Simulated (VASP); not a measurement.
Ti2Pt3, 5 atoms in the cell. The structure is cubic, space group Pm-3m (No. 221). The conventional cell has a = 4.649 Å, b = 4.649 Å, c = 4.649 Å, α = 90.00°, β = 90.00°, γ = 90.00°. Ti (site symmetry m-3m) has 6 Pt at 2.32 Å within 3.1 Å. Within 4.3 Å of Ti (site symmetry m-3m) lie 12 Pt at 3.29 Å and 8 Ti at 4.03 Å. Within 3.1 Å of Pt (site symmetry 4/mmm) lie 2 Ti at 2.32 Å. The cell was generated, and may not be a known phase.

- Program: VASP 6.6.1
- Task: single point
- Functional: PBE
- Potentials or basis: VASP PAW PBE potentials, release 64 (Ti_sv, Pt)
- Cutoff: 550 eV
- k mesh: 8 × 8 × 8
- Occupations: gaussian, width 0.1 eV
- Spin: no spin polarisation
- Dipole correction: no
- Second try: not_converged
- Further INCAR settings: ALGO = All; EDIFF = 1e-06; NBANDS = 35

Potentials or basis: VASP PAW PBE potentials, release 64 (Ti_sv, Pt).

Launch:

```sh
$ cat potpaw_PBE.64/Ti_sv/POTCAR potpaw_PBE.64/Pt/POTCAR > POTCAR
$ mpirun -np 4 vasp_std > vasp.out
```

Hardware: 4 MPI ranks on AMD EPYC 9R45 96-Core Processor (Zen 5) (shared host).

Task: How long does it take, and how much memory?

Result: Run time: 120 s on 4 MPI ranks on AMD EPYC 9R45 96-Core Processor (Zen 5), on a shared host, peak memory 0.36 GiB a rank. Counts: scf iterations 82, k points 35.
